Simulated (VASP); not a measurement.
# Zr in VASP: single point with r2SCAN+rVV10

Aim: the single point of Zr with r2SCAN+rVV10.

Program: VASP 6.6.1. These are calculated values, not measurements. Logs are shortened: lines on timing, memory, paths and dates and some standing lists are left out, and cuts for length are marked.

## Step 1: The cell of the first run

The cell holds a slab with vacuum, 5 atoms: a = 3.078 Å, b = 3.078 Å, c = 27.232 Å, α = 90.00°, β = 90.00°, γ = 120.00°.

## Step 2: Single point, r2SCAN+rVV10

POSCAR reads:

```
Zr
1.0
    3.0776866159      0.0000000000      0.0000000000
   -1.5388433080      2.6653547943      0.0000000000
    0.0000000000      0.0000000000     27.2321072276
Zr
5
Direct
    0.3333333333      0.6666666667      0.2570495166
    0.6666666667      0.3333333333      0.3511704621
    0.3333333333      0.6666666667      0.4501040355
    0.6666666667      0.3333333333      0.5511560878
    0.3333333333      0.6666666667      0.6560403973
```

INCAR.step1 reads:

```
SYSTEM = Zr
ALGO = Normal ; DIPOL = 0.5 0.5 0.453
EDIFF = 1E-5 ; ENCUT = 440
GGA = PE ; GGA_COMPAT = .False.
IDIPOL = 3 ; ISMEAR = 1
LASPH = .True. ; LCHARG = .False.
LDIPOL = .True. ; LREAL = .False.
LWAVE = .True. ; NBANDS = 38
NELM = 120 ; NELMDL = -8
PREC = Accurate ; SIGMA = 0.1
```

INCAR.step2 reads:

```
SYSTEM = Zr
ALGO = Normal ; BPARAM = 11.95
CPARAM = 0.0093 ; DIPOL = 0.5 0.5 0.453
EDIFF = 1E-6 ; ENCUT = 440
GGA_COMPAT = .False. ; IDIPOL = 3
ISIF = 2 ; ISMEAR = 1
ISTART = 1 ; IVDW_NL = 2
LASPH = .True. ; LCHARG = .False.
LDIPOL = .True. ; LMIXTAU = .True.
LREAL = .False. ; LUSE_VDW = .True.
LWAVE = .False. ; METAGGA = R2SCAN
NBANDS = 38 ; NELM = 120
PREC = Accurate ; SIGMA = 0.1
```

KPOINTS reads:

```
k-points
0
Gamma
  15 15 1
  0 0 0
```

Potentials or basis: VASP PAW PBE potentials, release 64 (Zr_sv).

The run is started by

```console
$ cat potpaw_PBE.64/Zr_sv/POTCAR > POTCAR
$ cp INCAR.step1 INCAR
$ mpirun -np 1 vasp_std > vasp.out
$ cp INCAR.step2 INCAR
$ mpirun -np 1 vasp_std > vasp.out
```

OUTCAR:

```text
SYSTEM = Zr
   BPARAM = 11.95
   EDIFF = 1E-6
   ENCUT = 440
   ISIF = 2
   ISMEAR = 1
   ISTART = 1
   IVDW_NL = 2
   LASPH = .True.
   LREAL = .False.
   METAGGA = R2SCAN
   NELM = 120
   PREC = Accurate

 ion  position               nearest neighbor table
   1  0.333  0.667  0.257-   2 3.12   2 3.12   2 3.12
   2  0.667  0.333  0.351-   1 3.12   1 3.12   1 3.12   3 3.23   3 3.23   3 3.23
   3  0.333  0.667  0.450-   2 3.23   2 3.23   2 3.23   4 3.28   4 3.28   4 3.28
   4  0.667  0.333  0.551-   3 3.28   3 3.28   3 3.28   5 3.36   5 3.36   5 3.36
   5  0.333  0.667  0.656-   4 3.36   4 3.36   4 3.36

  LATTYP: Found a hexagonal cell.
 ALAT       =     3.0776866159
 C/A-ratio  =     8.8482391569

  Lattice vectors:

 A1 = (   3.0776866159,   0.0000000000,   0.0000000000)
 A2 = (  -1.5388433080,   2.6653547943,   0.0000000000)
 A3 = (   0.0000000000,   0.0000000000,  27.2321072276)

Analysis of symmetry for initial positions (statically):
=====================================================================
 Subroutine PRICEL returns:
 Original cell was already a primitive cell.

 Routine SETGRP: Setting up the symmetry group for a
 hexagonal supercell.

 Subroutine GETGRP returns: Found  6 space group operations
 (whereof  6 operations were pure point group operations)
 out of a pool of 24 trial point group operations.

The static configuration has the point symmetry C_3v.

Analysis of symmetry for dynamics (positions and initial velocities):
=====================================================================
 Subroutine PRICEL returns:
 Original cell was already a primitive cell.

 Routine SETGRP: Setting up the symmetry group for a
 hexagonal supercell.

 Subroutine GETGRP returns: Found  6 space group operations
 (whereof  6 operations were pure point group operations)
 out of a pool of 24 trial point group operations.

The dynamic configuration has the point symmetry C_3v.

 Subroutine INISYM returns: Found  6 space group operations
 (whereof  6 operations are pure point group operations),
 and found     1 'primitive' translations

----------------------------------------------------------------------------------------

                                     Primitive cell

  volume of cell :     223.3884

  direct lattice vectors                    reciprocal lattice vectors
     3.077686616  0.000000000  0.000000000     0.324919371  0.187592286  0.000000000
    -1.538843308  2.665354794  0.000000000     0.000000000  0.375184573  0.000000000
     0.000000000  0.000000000 27.232107228     0.000000000  0.000000000  0.036721360

  length of vectors
     3.077686616  3.077686616 27.232107228     0.375184573  0.375184573  0.036721360

  position of ions in fractional coordinates (direct lattice)
     0.333333333  0.666666667  0.257049517
     0.666666667  0.333333333  0.351170462
     0.333333333  0.666666667  0.450104035
     0.666666667  0.333333333  0.551156088
     0.333333333  0.666666667  0.656040397

  ion indices of the primitive-cell ions
   primitive index   ion index
                 1           1
                 2           2
                 3           3
                 4           4
                 5           5

----------------------------------------------------------------------------------------

 KPOINTS: k-points

Automatic generation of k-mesh.
 Grid dimensions read from file:
 generate k-points for:   15   15    1

 Generating k-lattice:

  Cartesian coordinates                     Fractional coordinates (reciprocal lattice)
     0.021661291  0.012506152  0.000000000     0.066666667 -0.000000000  0.000000000
     0.000000000  0.025012305  0.000000000     0.000000000  0.066666667  0.000000000
     0.000000000  0.000000000  0.036721360     0.000000000  0.000000000  1.000000000

  Length of vectors
     0.025012305  0.025012305  0.036721360

  Shift w.r.t. Gamma in fractional coordinates (k-lattice)
     0.000000000  0.000000000  0.000000000

 Subroutine IBZKPT returns following result:
 ===========================================

 Found     27 irreducible k-points:

 Following reciprocal coordinates:
            Coordinates               Weight
  0.000000  0.000000  0.000000      1.000000
  0.066667 -0.000000  0.000000      6.000000
  0.133333 -0.000000  0.000000      6.000000
  0.200000 -0.000000  0.000000      6.000000
  0.266667 -0.000000  0.000000      6.000000
  0.333333 -0.000000  0.000000      6.000000
[... 16 lines left out ...]
  0.333333  0.200000  0.000000     12.000000
  0.400000  0.200000  0.000000      6.000000
 [... further k-points ...]
   k-points           NKPTS =     27   k-points in BZ     NKDIM =     27   number of bands    NBANDS=     38
   number of dos      NEDOS =    301   number of ions     NIONS =      5
   total plane-waves  NPLWV = 110592
   dimension x,y,z NGX =    24 NGY =   24 NGZ =  192
   dimension x,y,z NGXF=    48 NGYF=   48 NGZF=  384
   ions per type =               5
   NGX,Y,Z   is equivalent  to a cutoff of  12.96, 12.96, 11.72 a.u.
   NGXF,Y,Z  is equivalent  to a cutoff of  25.93, 25.93, 23.44 a.u.
 SYSTEM =  Zr
   PREC   = accura    normal or accurate (medium, high low for compatibility)
   ISTART =      1    job   : 0-new  1-cont  2-samecut
   ICHARG =      0    charge: 1-file 2-atom 10-const
   ISPIN  =      1    spin polarized calculation?
   LNONCOLLINEAR =      F non collinear calculations
   LSORBIT =      F    spin-orbit coupling
   LASPH  =      T    aspherical Exc in radial PAW
   ENCUT  =  440.0 eV  32.34 Ry    5.69 a.u.   5.26  5.26 46.58*2*pi/ulx,y,z
   NELM   =    120;   NELMIN=  2; NELMDL=  0     # of ELM steps
   EDIFF  = 0.1E-05   stopping-criterion for ELM
   LREAL  =      F    real-space projection
   EDIFFG = 0.1E-04   stopping-criterion for IOM
   NSW    =      0    number of steps for IOM
   IBRION =     -1    ionic relax: 0-MD 1-quasi-New 2-CG
   NFREE  =      0    steps in history (QN), initial steepest desc. (CG)
   ISIF   =      2    stress and relaxation
   ISYM   =      2    0-nonsym 1-usesym 2-fastsym
   POTIM  = 0.5000    time-step for ionic-motion
   TEBEG  =    0.0;   TEEND  =   0.0 temperature during run
   PSTRESS=    0.0 pullay stress
   NELECT =      60.0000    total number of electrons
   NUPDOWN=      -1.0000    fix difference up-down
   EMIN   =  10.00;   EMAX   =-10.00  energy-range for DOS
   EFERMI =   0.00;   METHOD = LEGACY
   ISMEAR =     1;   SIGMA  =   0.10  broadening in eV -4-tet -1-fermi 0-gaus
   EFERMI_NEDOS =   21; number of points for ismear=-14 and -15
   IALGO  =     38    algorithm
   IMIX   =      4    mixing-type and parameters
     AMIX     =   0.40;   BMIX     =  1.00
     AMIX_MAG =   1.60;   BMIX_MAG =  1.00
  volume/ion in A,a.u.               =      44.68       301.50
  Fermi-wavevector in a.u.,A,eV,Ry     =   1.056262  1.996046 15.179878  1.115690
  Thomas-Fermi vector in A             =   2.191491
   LORBIT       =      0    0 simple, 1 ext, 2 COOP (PROOUT), +10 PAW based schemes
   METAGGA = R2SCAN    functional components
   LHFCALC =     F    Hartree Fock is set to
   AEXX    =    0.0000 exact exchange contribution
   IVDW_NL    =     2    kernel type
   BPARAM     =11.9500
   IVDW    =     0    specifies the selected vdW correction
   LEPSILON=     F    determine dielectric tensor
   LRPA    =     F    only Hartree local field effects (RPA)
 non-spin polarized calculation
 Methfessel and Paxton  Order N= 1 SIGMA  =   0.10
  energy-cutoff  :      440.00
  volume of cell :      223.39
 maximum number of plane-waves:      4709
 NGX is ok and might be reduce to    24

 dipolmoment           0.000000      0.000000      0.060640 electrons x Angstroem

 number of electron      60.0000001 magnetization

 dipolmoment           0.000000      0.000000     -0.009672 electrons x Angstroem

 Free energy of the ion-electron system (eV)
  ---------------------------------------------------
  ext. energy  EPLUGINS =         0.00000000
  ---------------------------------------------------
  free energy    TOTEN  =      -110.20065806 eV

  energy without entropy =     -110.19049065  energy(sigma->0) =     -110.19726892

 E-fermi :   2.6063     XC(G=0):  -6.7944

 val. band max:        2.5977841877   @ k =   0.3333   0.0667   0.0000
 cond. band min:       2.6120622267   @ k =   0.2667   0.0667   0.0000
 fundamental gap:      0.0142780389
 Fermi energy:         2.6063217778

 k-point     1 :       0.0000    0.0000    0.0000
  band No.  band energies     occupation
      1     -47.9377      2.00000
      2     -47.8354      2.00000
      3     -47.6545      2.00000
      4     -47.5926      2.00000
      5     -47.5204      2.00000
      6     -25.5219      2.00000
[... 30 lines left out ...]
     37       3.9689     -0.00000
     38       4.1174     -0.00000

 k-point     2 :       0.0667   -0.0000    0.0000
  band No.  band energies     occupation
      1     -47.9308      2.00000
      2     -47.8281      2.00000
      3     -47.6471      2.00000
      4     -47.5857      2.00000
      5     -47.5143      2.00000
      6     -25.5076      2.00000
[... 30 lines left out ...]
     37       4.0227     -0.00000
     38       4.1018     -0.00000

 k-point     3 :       0.1333   -0.0000    0.0000
  band No.  band energies     occupation
      1     -47.9112      2.00000
      2     -47.8073      2.00000
      3     -47.6261      2.00000
      4     -47.5659      2.00000
      5     -47.4972      2.00000
      6     -25.4672      2.00000
[... 30 lines left out ...]
     37       4.3101     -0.00000
     38       4.3859     -0.00000

 k-point     4 :       0.2000   -0.0000    0.0000
  band No.  band energies     occupation
      1     -47.8820      2.00000
      2     -47.7765      2.00000
      3     -47.5949      2.00000
      4     -47.5366      2.00000
      5     -47.4721      2.00000
      6     -25.4101      2.00000
[... 30 lines left out ...]
     37       4.7598      0.00000
     38       4.9181      0.00000
[... 703 lines left out ...]
      4     -47.4355      2.00000
      5     -47.3902      2.00000
      6     -25.5617      2.00000
[... 30 lines left out ...]
     37       4.1319     -0.00000
     38       4.7409      0.00000

 k-point    23 :       0.3333    0.2000    0.0000
  band No.  band energies     occupation
      1     -47.7676      2.00000
      2     -47.6553      2.00000
      3     -47.4717      2.00000
      4     -47.4179      2.00000
      5     -47.3772      2.00000
      6     -25.6237      2.00000
[... 30 lines left out ...]
     37       4.3291     -0.00000
     38       4.8414      0.00000

 k-point    24 :       0.4000    0.2000    0.0000
  band No.  band energies     occupation
      1     -47.7618      2.00000
      2     -47.6491      2.00000
      3     -47.4654      2.00000
      4     -47.4116      2.00000
      5     -47.3727      2.00000
      6     -25.6448      2.00000
[... 30 lines left out ...]
     37       4.4597     -0.00000
     38       4.9688      0.00000

 [... further k-points ...]

------------------------ aborting loop because EDIFF is reached ----------------------------------------

 vacuum level on the upper side and lower side of the slab       (xc-potential included)        -0.072         0.135

  FORCE on cell =-STRESS in cart. coord.  units (eV):
  Direction    XX          YY          ZZ          XY          YZ          ZX
  --------------------------------------------------------------------------------------
  -------------------------------------------------------------------------------------
  Total        2.1263625      2.1263625     -1.4847286     -0.0000000     -0.0000000      0.0000000
  in kB       15.2506100     15.2506100    -10.6487099     -0.0000000     -0.0000000      0.0000000
  external PRESSURE =       6.6175033 kB  Pullay stress =       0.0000000 kB

 VOLUME and BASIS-vectors are now :
 -----------------------------------------------------------------------------
  energy-cutoff  :      440.00
  volume of cell :      223.39
      direct lattice vectors                 reciprocal lattice vectors
     3.077686616  0.000000000  0.000000000     0.324919371  0.187592286  0.000000000
    -1.538843308  2.665354794  0.000000000     0.000000000  0.375184573  0.000000000
     0.000000000  0.000000000 27.232107228     0.000000000  0.000000000  0.036721360

 POSITION                                       TOTAL-FORCE (eV/Angst)
 -----------------------------------------------------------------------------------
     -0.00000      1.77690      7.00000        -0.000000      0.000000      0.008879
      1.53884      0.88845      9.56311        -0.000000      0.000000     -0.091543
     -0.00000      1.77690     12.25728        -0.000000     -0.000000      0.111410
      1.53884      0.88845     15.00914        -0.000000     -0.000000      0.516204
     -0.00000      1.77690     17.86536         0.000000     -0.000000     -0.544950
 -----------------------------------------------------------------------------------
    total drift:                                0.000000     -0.000000      0.000059

  FREE ENERGIE OF THE ION-ELECTRON SYSTEM (eV)
  ---------------------------------------------------
  free  energy   TOTEN  =      -110.2006580617 eV

  energy  without entropy=     -110.1904906496  energy(sigma->0) =     -110.19726892

 vacuum level on the upper side and lower side of the slab         6.918         7.133
```

Wall time 58 min (1 thread of Oxide Virtual Turin-like, shared host); peak memory 0.78 GiB.

What came out:

```
Free energy            : -110.2007 eV
Largest force          : 0.545 eV/Å
Band gap on the k mesh : zero (bands 30 and 31 overlap by 0.88 eV)
```

Forces on the atoms (eV/Å):
```
Zr   0.000  0.000  0.009
Zr   0.000  0.000 -0.092
Zr   0.000  0.000  0.111
Zr   0.000  0.000  0.516
Zr   0.000  0.000 -0.545
```

Caveat: the PAW data sets were made with another functional, which shifts forces and pressure a little.
